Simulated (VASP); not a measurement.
Crystal: Al3BP4.

```
CELL_PARAMETERS angstrom
5.30003 0.00000 0.00000
-2.65001 4.58996 0.00000
0.00000 0.00000 5.74345
ATOMIC_POSITIONS crystal
Al 0.50000 0.00000 0.50000
Al 0.00000 0.50000 0.50000
Al 0.50000 0.50000 0.50000
B 0.00000 0.00000 0.00000
P 0.50000 0.00000 0.00000
P 0.00000 0.50000 0.00000
P 0.50000 0.50000 0.00000
P 0.00000 0.00000 0.50000
```

The cell was generated, and may not be a known phase.

```yaml
Program: VASP 6.6.1
Task: relaxation of cell and atoms
Functional: PBE
Potentials_or_basis: VASP PAW PBE potentials, release 64 (Al, B, P)
Cutoff: 500 eV
k_mesh: 4 × 4 × 3
Occupations: gaussian, width 0.2 eV
Spin: no spin polarisation
```

At the start: pressure -9.7 GPa; volume 17.47 Å³/atom.

Problem. Where does the relaxation end?

Solution. Over 8 steps the energy falls by 248.1 meV/atom and the volume is 14.64 Å³/atom (-16.1 %); space group P6/mmm (No. 191, to 0.1 Å) before and after.

The path:
| step | energy change (eV) | largest force (eV/Å) | pressure (GPa) | volume (Å³) |
| --- | --- | --- | --- | --- |
| 1 | 0.0000 | 0.0000 | -9.67 | 139.72 |
| 2 | -1.7788 | 0.0000 | -1.50 | 119.12 |
| 3 | -1.9114 | 0.0000 | 2.62 | 114.33 |
| 4 | -1.9127 | 0.0000 | 3.12 | 113.84 |
| 5 | -1.9487 | 0.0000 | 0.74 | 116.70 |
| 6 | -1.9760 | 0.0000 | 1.54 | 115.57 |
| 7 | -1.9831 | 0.0000 | -0.59 | 117.84 |
| 8 | -1.9846 | 0.0000 | 0.03 | 117.16 |

Final structure:
```xyz
8
Lattice="5.2465 0.0000 0.0000 -2.6233 4.5436 0.0000 0.0000 0.0000 4.9148" Properties=species:S:1:pos:R:3 pbc="T T T"
Al    2.6233    0.0000    2.4574
Al   -1.3116    2.2718    2.4574
Al    1.3116    2.2718    2.4574
B     0.0000    0.0000    4.9148
P     2.6233    0.0000    4.9148
P    -1.3116    2.2718    4.9148
P     1.3116    2.2718    4.9148
P     0.0000    0.0000    2.4574
```

Caveat: the k points lie up to 0.43 Å⁻¹ apart in the final cell, too coarse for converged energies and pressures of a metal; the volume moved by over 15 % at a fixed basis, so the end points are rough.

Time and hardware: the PBE cell relaxation behind this (8 atoms in its input) took 2.2 min of wall time on one MPI rank of Intel Xeon 8481C. Command: `mpirun -np 1 vasp_std > vasp.out`. The host was shared with other jobs.
